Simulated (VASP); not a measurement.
# Ga12O19 (a cell with a defect) in VASP: further runs, part 2 of 2

VASP 6.6.1. Earlier steps stand in the parts before.

## Step 3: Relaxation of the atoms, PBE

INCAR reads:

```
SYSTEM = Ga12O19
PREC = Accurate
ENCUT = 520
EDIFF = 1E-7
ISMEAR = -1
SIGMA = 0.01
LREAL = Auto
LASPH = .True.
NELM = 120
ALGO = Normal
ISIF = 2
LWAVE = .False.
LCHARG = .False.
GGA = PE
IBRION = 2
NSW = 90
EDIFFG = -0.02
NELECT = 272.0
GGA_COMPAT = .False.
NELMIN = 4
ISYM = -1
```

KPOINTS reads:

```
explicit points
1
Reciprocal
  0.25000000   0.25000000   0.25000000 1
```

POSCAR reads:

```
Ga12O19
1.0
    0.0000000000      9.2496621800      0.0000000000
   -1.3977182400      0.0000000000      5.7085775500
    6.2279771500     -1.5416103600      0.0067278600
Ga O
12 19
Direct
    0.1138363500      0.6858077300      0.6830181200
    0.2272665200      0.3344850000      0.2987124300
    0.3033638300      0.2052623200      0.8201829700
    0.0299695100      0.7947376800      0.1798170300
    0.4525077900      0.6844933600      0.6904635200
    0.5468893000      0.3294619700      0.3102502000
    0.6411558100      0.2084696900      0.8300997200
    0.3651118300      0.8043850400      0.1722873100
    0.7763777300      0.6738096200      0.6736471200
    0.8861636500      0.3141922700      0.3169818800
    0.9700304900      0.2052623200      0.8201829700
    0.6966361700      0.7947376800      0.1798170300
    0.1743614200      0.7186868000      0.0019301200
    0.1653333100      0.2566890300      0.9919998400
    0.2825503200      0.4382569000      0.6463497600
    0.0578974400      0.5643299400      0.3473846200
    0.0544983700      0.1091575800      0.3269902200
    0.2788349600      0.8908424200      0.6730097800
    0.5069753500      0.7423600800      0.0092533600
    0.4940757200      0.2642708200      0.9817104100
    0.6000170100      0.4272585300      0.6533366800
    0.3947607500      0.5761233800      0.3452239900
    0.3881692700      0.1164181500      0.3196129100
    0.6127796000      0.8948951300      0.6783352800
    0.8346666900      0.7433109700      0.0080001600
    0.8353063000      0.2275763000      1.0023158300
    0.9421025600      0.4356700600      0.6526153800
    0.7053395200      0.5673438500      0.3588309200
    0.7211650400      0.1091575800      0.3269902200
    0.9455016300      0.8908424200      0.6730097800
    1.1059790000      1.0818940000      0.6358760000
```

Potentials or basis: VASP PAW PBE potentials, release 64 (Ga_d, O).

Launch:

```bash
$ cat potpaw_PBE.64/Ga_d/POTCAR potpaw_PBE.64/O/POTCAR > POTCAR
$ mpirun -np 1 vasp_std > vasp.out
```

It took 81 min on 1 thread of Intel Xeon Platinum 8259CL at 2.50GHz (Skylake/Cascade Lake), shared host; peak memory 0.44 GiB.

It converged, with:

```
Free energy                  : -171.1686 eV
Energy gained by relaxing    : 203.5 meV/atom
Ionic steps                  : 36
Largest force after relaxing : 0.018 eV/Å
```

Forces in eV/Å, atoms in the order of the input:
```
Ga   0.001 -0.007  0.005
Ga  -0.009  0.000 -0.010
Ga   0.008 -0.006  0.004
Ga  -0.001  0.010  0.001
Ga  -0.007 -0.014 -0.003
Ga  -0.006  0.004 -0.006
Ga   0.012  0.010  0.000
Ga   0.000 -0.011 -0.001
Ga  -0.003  0.014  0.009
Ga   0.004  0.009 -0.002
Ga  -0.005  0.006  0.011
Ga   0.000 -0.001  0.007
O    0.000  0.007  0.001
O   -0.003 -0.003 -0.002
O    0.003  0.001 -0.006
O    0.004 -0.002 -0.001
O   -0.002  0.001  0.005
O   -0.004  0.013 -0.013
O   -0.005  0.006 -0.003
O   -0.006  0.007  0.005
O    0.005  0.001 -0.001
O    0.004  0.000 -0.002
O    0.006  0.002 -0.003
O    0.002  0.002  0.000
O   -0.004 -0.011  0.008
O    0.001 -0.017 -0.005
O    0.001  0.001  0.005
O    0.001 -0.005 -0.005
O    0.000 -0.002  0.001
O   -0.001 -0.014 -0.004
O    0.004 -0.001  0.002
```

Step by step:
```csv
step,energy change (eV),largest force (eV/Å),pressure (GPa)
1,0.0000,7.2930,21.31
2,-2.5251,9.3921,22.44
3,-3.7411,3.2207,19.77
4,-4.7955,2.8785,19.25
5,-4.8027,2.5676,19.21
6,-5.3527,1.3721,17.80
7,-5.3555,1.5797,17.74
8,-5.7407,1.1940,17.52
9,-5.7425,1.3633,17.52
10,-5.9703,0.9136,17.40
11,-5.9707,0.8858,17.39
12,-6.1074,0.6031,17.47
13,-6.1141,0.6408,17.54
14,-6.1941,0.6237,17.68
15,-6.1963,0.8311,17.72
16,-6.2459,0.4847,17.85
17,-6.2462,0.4154,17.84
18,-6.2757,0.2619,17.99
19,-6.2760,0.3038,18.01
20,-6.2901,0.2068,18.07
21,-6.2904,0.2815,18.08
22,-6.2993,0.1522,18.12
23,-6.2993,0.1620,18.13
24,-6.3045,0.0841,18.10
25,-6.3045,0.1055,18.09
26,-6.3061,0.0888,18.07
27,-6.3061,0.0710,18.07
28,-6.3069,0.0484,18.07
29,-6.3069,0.0494,18.07
30,-6.3075,0.0295,18.06
31,-6.3076,0.0319,18.06
32,-6.3079,0.0287,18.06
33,-6.3079,0.0317,18.06
34,-6.3082,0.0212,18.05
35,-6.3082,0.0283,18.05
36,-6.3084,0.0184,18.04
```

Final structure:
```cif
data_structure
_symmetry_space_group_name_H-M 'P 1'
_symmetry_Int_Tables_number 1
_cell_length_a 9.2497
_cell_length_b 5.8772
_cell_length_c 6.4159
_cell_angle_alpha 103.287
_cell_angle_beta 103.903
_cell_angle_gamma 90.000
_cell_volume 328.94
loop_
_atom_site_label
_atom_site_type_symbol
_atom_site_fract_x
_atom_site_fract_y
_atom_site_fract_z
_atom_site_occupancy
Ga1 Ga 0.10827 0.77690 0.66774 1
Ga2 Ga 0.22543 0.31802 0.32170 1
Ga3 Ga 0.29167 0.20333 0.80523 1
Ga4 Ga 0.02795 0.80185 0.16240 1
Ga5 Ga 0.45594 0.66144 0.68566 1
Ga6 Ga 0.54975 0.30565 0.30516 1
Ga7 Ga 0.63721 0.18569 0.82304 1
Ga8 Ga 0.36158 0.78251 0.16572 1
Ga9 Ga 0.77546 0.65520 0.69691 1
Ga10 Ga 0.88626 0.31957 0.32248 1
Ga11 Ga 0.97992 0.20945 0.82537 1
Ga12 Ga 0.69685 0.78762 0.19819 1
O1 O 0.16762 0.76218 0.99268 1
O2 O 0.17733 0.31675 0.01927 1
O3 O 0.29624 0.42493 0.63705 1
O4 O 0.05808 0.59734 0.36008 1
O5 O 0.04244 0.12460 0.24906 1
O6 O 0.31415 0.87706 0.69932 1
O7 O 0.50872 0.72646 0.01400 1
O8 O 0.49542 0.24795 0.98627 1
O9 O 0.60753 0.41429 0.65041 1
O10 O 0.40244 0.56330 0.34207 1
O11 O 0.38939 0.09606 0.31809 1
O12 O 0.61461 0.87397 0.67492 1
O13 O 0.82920 0.73051 0.02422 1
O14 O 0.82810 0.27128 0.99312 1
O15 O 0.92346 0.42939 0.64752 1
O16 O 0.72023 0.55151 0.34930 1
O17 O 0.71974 0.10330 0.32498 1
O18 O 0.91847 0.88227 0.71967 1
O19 O 0.10018 0.08983 0.62661 1
```

Levels at points of the mesh, in eV from the Fermi level:
```tsv
k point	band 132	band 133	band 134	band 135	band 136	band 137	band 138	band 139	band 140	band 141
(0.25, 0.25, 0.25)	-1.30	-1.17	-0.80	-0.57	-0.28	3.01	3.70	4.35	4.59	4.87
```

Caveat: the cell carries a net charge on a neutralising background, which shifts energy and pressure; the cell is charged against a uniform background, so pressure and absolute levels hang on convention.

## Step 4: Relaxation of the atoms, PBE

INCAR reads:

```
PREC = Accurate
ENCUT = 520
EDIFF = 1E-6
ISMEAR = -1
SIGMA = 0.01
LREAL = Auto
LASPH = T
NELM = 100
ALGO = Normal
ISIF = 2
LWAVE = F
LCHARG = F
GGA = PE
IBRION = 2
NSW = 90
EDIFFG = -0.02
NELECT = 272.0
```

KPOINTS reads:

```
Automatic mesh
0
Gamma
  1 1 1
  0.25 0.25 0.25
```

POSCAR reads:

```
Ga12O19
1.0
    0.0000000000      9.2496621800      0.0000000000
   -1.3977182400      0.0000000000      5.7085775500
    6.2279771500     -1.5416103600      0.0067278600
Ga O
12 19
Direct
    0.1138363500      0.6858077300      0.6830181200
    0.2194969800      0.3141922700      0.3169818800
    0.3033638300      0.2052623200      0.8201829700
    0.0299695100      0.7947376800      0.1798170300
    0.4471696900      0.6858077300      0.6830181200
    0.5528303100      0.3141922700      0.3169818800
    0.6366971600      0.2052623200      0.8201829700
    0.3633028400      0.7947376800      0.1798170300
    0.7805030200      0.6858077300      0.6830181200
    0.8861636500      0.3141922700      0.3169818800
    0.9700304900      0.2052623200      0.8201829700
    0.6966361700      0.7947376800      0.1798170300
    0.1680000300      0.7433109700      0.0080001600
    0.1653333100      0.2566890300      0.9919998400
    0.2754359000      0.4356700600      0.6526153800
    0.0578974400      0.5643299400      0.3473846200
    0.0544983700      0.1091575800      0.3269902200
    0.2788349600      0.8908424200      0.6730097800
    0.5013333600      0.7433109700      0.0080001600
    0.4986666400      0.2566890300      0.9919998400
    0.6087692300      0.4356700600      0.6526153800
    0.3912307700      0.5643299400      0.3473846200
    0.3878317000      0.1091575800      0.3269902200
    0.6121683000      0.8908424200      0.6730097800
    0.8346666900      0.7433109700      0.0080001600
    0.8319999700      0.2566890300      0.9919998400
    0.9421025600      0.4356700600      0.6526153800
    0.7245641000      0.5643299400      0.3473846200
    0.7211650400      0.1091575800      0.3269902200
    0.9455016300      0.8908424200      0.6730097800
    0.8940210000      0.9181060000      0.3641240000
```

Launch:

```bash
$ cat potpaw_PBE.64/Ga_d/POTCAR potpaw_PBE.64/O/POTCAR > POTCAR
$ mpirun -np 1 vasp_std > vasp.out
```

Wall time 65 min (1 thread of AMD EPYC 7R43 (Zen 3), shared host); peak memory 0.35 GiB.

Results (log left out):

| Item | Value |
| --- | --- |
| Free energy | -171.1691 eV |
| Energy gained by relaxing | 177.3 meV/atom |
| Ionic steps | 34 |
| Largest force after relaxing | 0.019 eV/Å |

Forces on the atoms (eV/Å):
```
Ga  -0.006  0.000  0.003
Ga  -0.001 -0.010  0.000
Ga  -0.001 -0.004  0.000
Ga  -0.003  0.000 -0.005
Ga   0.007 -0.001  0.002
Ga   0.003 -0.002  0.011
Ga  -0.003  0.005  0.000
Ga  -0.002 -0.006 -0.002
Ga   0.010 -0.002  0.004
Ga  -0.004  0.006 -0.007
Ga  -0.003 -0.016  0.000
Ga  -0.002  0.007 -0.001
O    0.000  0.007  0.005
O   -0.002  0.018 -0.005
O    0.001  0.005  0.002
O   -0.002  0.003 -0.009
O   -0.002  0.004  0.002
O    0.000  0.004  0.000
O    0.003 -0.007 -0.004
O    0.010 -0.007  0.003
O    0.001  0.001  0.003
O   -0.005  0.003  0.005
O    0.000  0.008  0.002
O   -0.011 -0.007 -0.001
O    0.008  0.001  0.001
O   -0.004  0.000 -0.005
O    0.000 -0.001  0.004
O   -0.008 -0.002  0.004
O    0.012  0.006 -0.008
O    0.001 -0.002 -0.007
O   -0.001 -0.012  0.002
```

The path:
```
step  energy change (eV)  largest force (eV/Å)  pressure (GPa)
   1              0.0000                6.9933           20.38
   2             -1.8845               10.1438           22.15
   3             -3.1778                3.4917           19.33
   4             -4.0367                2.8448           19.18
   5             -4.0923                2.0330           19.00
   6             -4.6151                1.2663           17.50
   7             -4.6169                1.3024           17.46
   8             -4.9183                1.0304           17.33
   9             -4.9188                1.1024           17.34
  10             -5.1455                0.7145           17.26
  11             -5.1519                0.8216           17.31
  12             -5.2888                0.6016           17.43
  13             -5.3003                0.7211           17.53
  14             -5.3741                0.8737           17.80
  15             -5.3747                0.7342           17.77
  16             -5.4384                0.3271           17.88
  17             -5.4388                0.3206           17.89
  18             -5.4661                0.1897           18.03
  19             -5.4665                0.2321           18.06
  20             -5.4800                0.1485           18.10
  21             -5.4807                0.2419           18.13
  22             -5.4883                0.1324           18.11
  23             -5.4883                0.1410           18.12
  24             -5.4925                0.0959           18.07
  25             -5.4925                0.0974           18.07
  26             -5.4940                0.0672           18.06
  27             -5.4940                0.0673           18.06
  28             -5.4947                0.0511           18.06
  29             -5.4947                0.0477           18.06
  30             -5.4951                0.0320           18.05
  31             -5.4951                0.0364           18.05
  32             -5.4954                0.0219           18.06
  33             -5.4954                0.0229           18.06
  34             -5.4956                0.0189           18.04
```

Final structure:
```
Ga O
1.0
     0.00000    9.24966    0.00000
    -1.39772    0.00000    5.70858
     6.22798   -1.54161    0.00673
Ga O
12 19
Direct
  0.11368 0.68033 0.67664
  0.22474 0.34463 0.30247
  0.30335 0.21244 0.80093
  0.02009 0.79026 0.17382
  0.45028 0.69474 0.69381
  0.54426 0.33901 0.31355
  0.63877 0.21832 0.83376
  0.36267 0.81444 0.17587
  0.77454 0.68307 0.67720
  0.89223 0.22323 0.33143
  0.97237 0.19857 0.83677
  0.70823 0.79728 0.19347
  0.17186 0.72839 0.00586
  0.17107 0.26917 0.97519
  0.27990 0.44864 0.64986
  0.07641 0.57024 0.35153
  0.08208 0.11731 0.28018
  0.28023 0.89674 0.67413
  0.50452 0.75230 0.01272
  0.49145 0.27393 0.98510
  0.59766 0.43709 0.65694
  0.39239 0.58593 0.34869
  0.38565 0.12609 0.32419
  0.61073 0.90474 0.68137
  0.82266 0.68380 0.97948
  0.83281 0.23862 0.00670
  0.94224 0.40290 0.63895
  0.70357 0.57606 0.36209
  0.68611 0.12377 0.29932
  0.95771 0.87590 0.74992
  0.89976 0.91017 0.37219
```

Levels at points of the mesh, in eV from the Fermi level:
```csv
k point,band 133,band 134,band 135,band 136,band 137,band 138,band 139,band 140
"(0.25, 0.25, 0.25)",-1.17,-0.80,-0.57,-0.28,3.01,3.70,4.35,4.59
```

Caveat: the k points lie up to 1.10 Å⁻¹ apart, too coarse for converged energies, forces and pressures; the cell carries a net charge on a neutralising background, which shifts energy and pressure; the cell is charged against a uniform background, so pressure and absolute levels hang on convention.
